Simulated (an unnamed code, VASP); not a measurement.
**Ga2O3: VASP beside the unnamed code**

```
CELL_PARAMETERS angstrom
6.10700 -1.51855 0.00000
6.10700 1.51855 0.00000
-1.38599 0.00000 5.63001
ATOMIC_POSITIONS crystal
Ga 0.34134 0.34134 0.68598
Ga 0.65866 0.65866 0.31402
Ga 0.90950 0.90950 0.20540
Ga 0.09050 0.09050 0.79460
O 0.50410 0.50410 0.74340
O 0.49590 0.49590 0.25660
O 0.82670 0.82670 0.43680
O 0.17330 0.17330 0.56320
O 0.83550 0.83550 0.89020
O 0.16450 0.16450 0.10980
```

Alike in both runs: functional PBEsol; k mesh 9 × 9 × 5; occupations fermi-dirac, width 0.05 eV; no spin polarisation.

|  | VASP | unnamed code |
| --- | --- | --- |
| version | VASP 6.6.1 | unnamed code |
| potentials or method | VASP PAW PBE potentials, release 64 (Ga_d, O) | unnamed-code PAW |
| plane-wave cutoff (eV) | 520 | 420 |
| valence electrons in the cell | 88 | 88 |
| task | single point | band structure |

|  | VASP | unnamed code | unnamed code less VASP |
| --- | --- | --- | --- |
| gap on the k mesh at the Fermi level (eV) | 2.34 | 2.34 | -0.002 |
| least direct gap on the mesh (eV) | 2.36 | 2.35 | -0.004 |
| pressure (GPa) | 2.8 | 2.5 | -0.28 |
| traceless stress, the component that is largest in VASP (GPa) | 0.47 | 0.37 | -0.100 |
| rms of the force components (eV/Å) | 0.050 | 0.051 | +0.0006 |

VASP's potentials were made for PBE, not for PBEsol. Atom by atom the forces differ by 0.010 eV/Å (rms over components).

Run times:

|  | VASP | unnamed code |
| --- | --- | --- |
| wall time | not given | 33 s |
| run on | 1 core | 2 threads |
| processor | Intel Xeon Platinum 8259CL (Skylake/Cascade Lake) | Arm Neoverse V2 |
| launch command | `mpirun -np 1 vasp_std > vasp.out` | `dft run input.yaml --threads 2 --pin off --max-ram 5120MiB --backend cpu --events-out ev --progress --plain --runs-dir out` |

Each time is that of a single run on a host shared with other jobs, which can slow it. A time includes anything else that the run computed. The unnamed code was a development build. These times show the scale of the cost.
